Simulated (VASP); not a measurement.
# ZnO (P1) in VASP: single point with PBEsol

Aim: the single point of ZnO with PBEsol.

Everything below comes from runs of VASP 6.6.1. Logs are shortened: lines on timing, memory, paths and dates and some standing lists are left out, and cuts for length are marked.

**1. The cell of the first run**

The typed cell holds 36 atoms: a = 7.648 Å, b = 7.648 Å, c = 7.648 Å, α = 78.63°, β = 78.63°, γ = 78.63°.

**2. Single point, PBEsol**

INCAR reads:

```
PREC = Accurate ; ENCUT = 520
EDIFF = 1E-6 ; ISMEAR = 0
SIGMA = 0.02 ; LREAL = Auto
LASPH = True ; NELM = 60
ALGO = Normal ; ISIF = 2
LWAVE = False ; LCHARG = True
GGA = PS ; LELF = True
LVHAR = True ; NBANDS = 186
```

KPOINTS reads:

```
Automatic mesh
0
Gamma
  2 2 2
  0.5 0.5 0.5
```

POSCAR reads:

```
ZnO
1.0
    0.0000000000      5.5954191282      5.2139362460
   -4.8457751099     -2.7977095641      5.2139362460
    4.8457751098     -2.7977095642      5.2139362460
Zn O
18 18
Direct
    0.2772986544      0.6102538428      0.6119060694
    0.6103990001      0.6099470864      0.2789043269
    0.2770945022      0.2762104259      0.9453214839
    0.2769887143      0.9432606386      0.2787046339
    0.6102934663      0.2769991976      0.6121562055
    0.9437656981      0.6095990042      0.9453275590
    0.9437077435      0.2765024316      0.2786379370
    0.6103081874      0.9432479055      0.9454370496
    0.9435221815      0.9434158810      0.6119379060
    0.2214310861      0.5545436427      0.2230147454
    0.5546492249      0.5547278200      0.8898855726
    0.2215369314      0.2213228075      0.5562629451
    0.2208805198      0.8879609855      0.8895663466
    0.5547164061      0.2212442973      0.2231409378
    0.8884204575      0.5546511318      0.5562955607
    0.8879720575      0.2212104586      0.8895942363
    0.5549502220      0.8879631163      0.5565296618
    0.8880773653      0.8879793471      0.2229745027
    0.4033092796      0.7366498155      0.7383048424
    0.7367275680      0.7364850063      0.4050239746
    0.4032287841      0.4030067899      0.0714931591
    0.4033801749      0.0696543253      0.4049430305
    0.7367393945      0.4034034732      0.7382898966
    0.0698453726      0.7364068578      0.0715981561
    0.0699573178      0.4030102350      0.4047844661
    0.7365827815      0.0699354284      0.0715519243
    0.0700319921      0.0698789594      0.7381487512
    0.3478277078      0.6807219555      0.3492871524
    0.6812396128      0.6808048116      0.0162487372
    0.3476851163      0.3476890469      0.6826866260
    0.3477655589      0.0138501885      0.0160982152
    0.6811371077      0.3473625237      0.3495092349
    0.0146252301      0.6809903031      0.6827290926
    0.0145448661      0.3473740180      0.0159933795
    0.6811413788      0.0144894578      0.6828378832
    0.0145324785      0.0140961726      0.3494249526
```

Potentials or basis: VASP PAW PBE potentials, release 64 (Zn, O).

The run is started by

```
> cat potpaw_PBE.64/Zn/POTCAR potpaw_PBE.64/O/POTCAR > POTCAR
> mpirun -np 1 vasp_std > vasp.out
```

OUTCAR:

```text
PREC = Accurate
   ENCUT = 520
   EDIFF = 1E-6
   ISMEAR = 0
   LREAL = Auto
   LASPH = True
   NELM = 60
   ISIF = 2
   GGA = PS

 ion  position               nearest neighbor table
   1  0.277  0.610  0.612-  30 1.97  28 1.97  33 1.97  19 1.98
   2  0.610  0.610  0.279-  28 1.97  32 1.97  29 1.97  20 1.98
   3  0.277  0.276  0.945-  31 1.97  34 1.97  30 1.97  21 1.98
   4  0.277  0.943  0.279-  36 1.97  28 1.97  31 1.97  22 1.98
   5  0.610  0.277  0.612-  35 1.97  30 1.97  32 1.97  23 1.98
   6  0.944  0.610  0.945-  34 1.97  29 1.97  33 1.97  24 1.98
[... 28 lines left out ...]
  35  0.681  0.014  0.683-   9 1.97   5 1.97   8 1.97  17 1.98
  36  0.015  0.014  0.349-   7 1.97   4 1.97   9 1.97  18 1.98

  LATTYP: Found a trigonal (rhomboedric) cell.
 ALAT       =     7.6481269862
 COS(alpha) =     0.1971279763

  Lattice vectors:

 A1 = (   0.0000000000,   5.5954191282,   5.2139362460)
 A2 = (  -4.8457751099,  -2.7977095641,   5.2139362460)
 A3 = (   4.8457751098,  -2.7977095642,   5.2139362460)

Analysis of symmetry for initial positions (statically):
=====================================================================
 Subroutine PRICEL returns:
 Original cell was already a primitive cell.

 Routine SETGRP: Setting up the symmetry group for a
 trigonal (rhombohedral) supercell.

 Subroutine GETGRP returns: Found  1 space group operations
 (whereof  1 operations were pure point group operations)
 out of a pool of 12 trial point group operations.

The static configuration has the point symmetry C_1 .

Analysis of symmetry for dynamics (positions and initial velocities):
=====================================================================
 Subroutine PRICEL returns:
 Original cell was already a primitive cell.

 Routine SETGRP: Setting up the symmetry group for a
 trigonal (rhombohedral) supercell.

 Subroutine GETGRP returns: Found  1 space group operations
 (whereof  1 operations were pure point group operations)
 out of a pool of 12 trial point group operations.

The dynamic configuration has the point symmetry C_1 .

 Subroutine INISYM returns: Found  1 space group operations
 (whereof  1 operations are pure point group operations),
 and found     1 'primitive' translations

----------------------------------------------------------------------------------------
[... 143 lines left out ...]
   NSW    =      0    number of steps for IOM
   IBRION =     -1    ionic relax: 0-MD 1-quasi-New 2-CG
   NFREE  =      0    steps in history (QN), initial steepest desc. (CG)
   ISIF   =      2    stress and relaxation
   ISYM   =      2    0-nonsym 1-usesym 2-fastsym
   POTIM  = 0.5000    time-step for ionic-motion
   TEBEG  =    0.0;   TEEND  =   0.0 temperature during run
   PSTRESS=    0.0 pullay stress
   NELECT =     324.0000    total number of electrons
   NUPDOWN=      -1.0000    fix difference up-down
   EMIN   =  10.00;   EMAX   =-10.00  energy-range for DOS
   EFERMI =   0.00;   METHOD = LEGACY
   ISMEAR =     0;   SIGMA  =   0.02  broadening in eV -4-tet -1-fermi 0-gaus
   EFERMI_NEDOS =   21; number of points for ismear=-14 and -15
   IALGO  =     38    algorithm
   IMIX   =      4    mixing-type and parameters
     AMIX     =   0.40;   BMIX     =  1.00
     AMIX_MAG =   1.60;   BMIX_MAG =  1.00
  volume/ion in A,a.u.               =      11.78        79.50
  Fermi-wavevector in a.u.,A,eV,Ry     =   1.496565  2.828098 30.473056  2.239706
  Thomas-Fermi vector in A             =   2.608565
   LORBIT       =      0    0 simple, 1 ext, 2 COOP (PROOUT), +10 PAW based schemes
   GGA     = PS    functional components
   LHFCALC =     F    Hartree Fock is set to
   AEXX    =    0.0000 exact exchange contribution
   IVDW    =     0    specifies the selected vdW correction
   LEPSILON=     F    determine dielectric tensor
   LRPA    =     F    only Hartree local field effects (RPA)
 non-spin polarized calculation
 Gauss-broadening in eV      SIGMA  =   0.02
  energy-cutoff  :      520.00
  volume of cell :      424.11
 maximum number of plane-waves:     11393
 NGX is ok and might be reduce to    60
   NGX = 29   NGY = 29   NGZ = 29

 number of electron     323.9999980 magnetization

 Free energy of the ion-electron system (eV)
  ---------------------------------------------------
  ext. energy  EPLUGINS =         0.00000000
  ---------------------------------------------------
  free energy    TOTEN  =      -174.72074912 eV

  energy without entropy =     -174.72074912  energy(sigma->0) =     -174.72074912

 E-fermi :   1.1840     XC(G=0): -11.2400

 val. band max:        1.0283039035   @ k =   0.2500   0.2500   0.2500
 cond. band min:       2.9947826345   @ k =   0.2500   0.2500   0.2500
 fundamental gap:      1.9664787310
 Fermi energy:         1.1839826460

 k-point     1 :       0.2500    0.2500    0.2500
  band No.  band energies     occupation
      1     -16.8789      2.00000
      2     -16.4773      2.00000
      3     -16.4763      2.00000
      4     -16.4753      2.00000
      5     -16.3446      2.00000
      6     -16.3205      2.00000
[... 697 lines left out ...]
    173       7.2457      0.00000
    174       7.5048      0.00000
 [bands above 174 left out]

------------------------ aborting loop because EDIFF is reached ----------------------------------------

  FORCE on cell =-STRESS in cart. coord.  units (eV):
  Direction    XX          YY          ZZ          XY          YZ          ZX
  --------------------------------------------------------------------------------------
  -------------------------------------------------------------------------------------
  Total        2.6648928      2.6424612      2.5084970      0.0603440     -0.0032540     -0.0166800
  in kB       10.0671718      9.9824319      9.4763550      0.2279618     -0.0122928     -0.0630119
  external PRESSURE =       9.8419862 kB  Pullay stress =       0.0000000 kB

 VOLUME and BASIS-vectors are now :
 -----------------------------------------------------------------------------
  energy-cutoff  :      520.00
  volume of cell :      424.11
      direct lattice vectors                 reciprocal lattice vectors
     0.000000000  5.595419128  5.213936246     0.000000000  0.119145081  0.063931225
    -4.845775110 -2.797709564  5.213936246    -0.103182667 -0.059572541  0.063931225
     4.845775110 -2.797709564  5.213936246     0.103182667 -0.059572541  0.063931225

 POSITION                                       TOTAL-FORCE (eV/Angst)
 -----------------------------------------------------------------------------------
      0.00801     -1.86765      7.81808         0.004309     -0.009142     -0.006216
     -1.60416      0.92869      7.81700        -0.006002      0.005931     -0.000089
      3.24236     -1.86703      7.81374        -0.014426     -0.005148      0.008723
     -3.22029     -1.86884      7.81545        -0.002705      0.005082      0.005082
      1.62410      0.92725      7.81803        -0.002139      0.000427      0.000357
      1.62687      0.93053     13.02802        -0.016632     -0.007831      0.009401
[... 28 lines left out ...]
      3.23867      1.86035      7.18725         0.009089     -0.001828     -0.005158
      1.62493     -0.93571      1.97115         0.002171     -0.001795     -0.007692
 -----------------------------------------------------------------------------------
    total drift:                               -0.006505     -0.002765      0.001654

  FREE ENERGIE OF THE ION-ELECTRON SYSTEM (eV)
  ---------------------------------------------------
  free  energy   TOTEN  =      -174.7207491229 eV

  energy  without entropy=     -174.7207491229  energy(sigma->0) =     -174.72074912
```

OSZICAR:

```text
N       E                     dE             d eps       ncg     rms          rms(c)
DAV:   1     0.464024126779E+04    0.46402E+04   -0.14165E+05  1488   0.255E+03
DAV:   2     0.937471488225E+03   -0.37028E+04   -0.35616E+04  1488   0.706E+02
DAV:   3    -0.649259204670E+02   -0.10024E+04   -0.95799E+03  1538   0.285E+02
DAV:   4    -0.195587907079E+03   -0.13066E+03   -0.12885E+03  1656   0.108E+02
DAV:   5    -0.199819984458E+03   -0.42321E+01   -0.42019E+01  1600   0.202E+01    0.427E+01
DAV:   6    -0.173173040273E+03    0.26647E+02   -0.10206E+02  2438   0.736E+01    0.268E+01
DAV:   7    -0.175217801888E+03   -0.20448E+01   -0.28213E+01  1600   0.195E+01    0.162E+01
DAV:   8    -0.175623177037E+03   -0.40538E+00   -0.12187E+01  2144   0.125E+01    0.672E+00
DAV:   9    -0.174678553161E+03    0.94462E+00   -0.32768E+00  2480   0.113E+01    0.155E+00
DAV:  10    -0.174722069720E+03   -0.43517E-01   -0.96310E-01  1600   0.257E+00    0.486E-01
DAV:  11    -0.174720643161E+03    0.14266E-02   -0.22150E-02  1672   0.647E-01    0.209E-01
DAV:  12    -0.174720894863E+03   -0.25170E-03   -0.16556E-03  1840   0.320E-01    0.140E-01
DAV:  13    -0.174720832301E+03    0.62562E-04   -0.28947E-04  2056   0.159E-01    0.998E-02
DAV:  14    -0.174720749643E+03    0.82658E-04   -0.49268E-04  2088   0.849E-02    0.286E-02
DAV:  15    -0.174720763281E+03   -0.13638E-04   -0.43534E-05  1600   0.293E-02    0.316E-02
DAV:  16    -0.174720751683E+03    0.11598E-04   -0.19798E-05  1704   0.267E-02    0.157E-02
DAV:  17    -0.174720749619E+03    0.20641E-05   -0.19665E-05  1752   0.162E-02    0.509E-03
DAV:  18    -0.174720749123E+03    0.49605E-06   -0.22548E-06   928   0.698E-03
   1 F= -.17472075E+03 E0= -.17472075E+03  d E =-.248906E-28
```

stdout:

```text
POSCAR found type information on POSCAR ZnO
 POSCAR found :  2 types and      36 ions
 scaLAPACK will be used
 -----------------------------------------------------------------------------
|                                                                             |
|                                                                             |
|     You enforced a specific xc type in the INCAR file but a different       |
|     I HOPE YOU KNOW WHAT YOU ARE DOING!                                     |
|                                                                             |
 -----------------------------------------------------------------------------

 LDA part: xc-table for (Slater+PW92), standard interpolation
 POSCAR, INCAR and KPOINTS ok, starting setup
 FFT: planning ... GRIDC
 FFT: planning ... GRID_SOFT
 FFT: planning ... GRID
 WAVECAR not read
 entering main loop
```

Run time: 21 min. Hardware: 1 thread of AMD EPYC 7R43 (Zen 3), shared host; peak memory 0.54 GiB.

Results:

| Property | Result |
| --- | --- |
| Free energy | -174.7207 eV |
| Pressure | 1.0 GPa |
| Largest force | 0.027 eV/Å |
| Band gap on the k mesh | 1.97 eV |

Forces on the atoms (eV/Å):
```
Zn   0.004 -0.009 -0.006
Zn  -0.006  0.006  0.000
Zn  -0.014 -0.005  0.009
Zn  -0.003  0.005  0.005
Zn  -0.002  0.000  0.000
Zn  -0.017 -0.008  0.009
Zn  -0.010 -0.004  0.000
Zn  -0.004  0.001  0.003
Zn   0.001  0.003  0.010
Zn  -0.002  0.002 -0.007
Zn   0.003  0.003  0.000
Zn   0.002  0.001  0.000
Zn   0.013  0.015  0.018
Zn  -0.003 -0.002 -0.002
Zn   0.005 -0.004  0.000
Zn  -0.001  0.002  0.008
Zn  -0.003 -0.004  0.001
Zn   0.002 -0.001 -0.003
O    0.003  0.004  0.001
O   -0.003  0.000 -0.002
O    0.000  0.002  0.002
O   -0.001 -0.002 -0.002
O   -0.004 -0.003 -0.005
O    0.003  0.002 -0.004
O   -0.002  0.000  0.005
O    0.007  0.004 -0.004
O   -0.012 -0.009 -0.011
O    0.002 -0.002  0.005
O    0.004  0.001 -0.005
O    0.008  0.004  0.002
O    0.000 -0.002 -0.007
O   -0.004  0.000  0.003
O    0.006  0.001 -0.002
O    0.016  0.002 -0.007
O    0.009 -0.002 -0.005
O    0.002 -0.002 -0.008
```

Levels at points of the mesh, in eV from the valence-band top:
| k point | band 160 | band 161 | band 162 | band 163 | band 164 | band 165 |
| --- | --- | --- | --- | --- | --- | --- |
| (0.25, 0.25, 0.25) | -0.53 | 0.00 | 0.00 | 1.97 | 4.32 | 4.32 |

Caveat: the PAW data sets were made with another functional, which shifts forces and pressure a little.
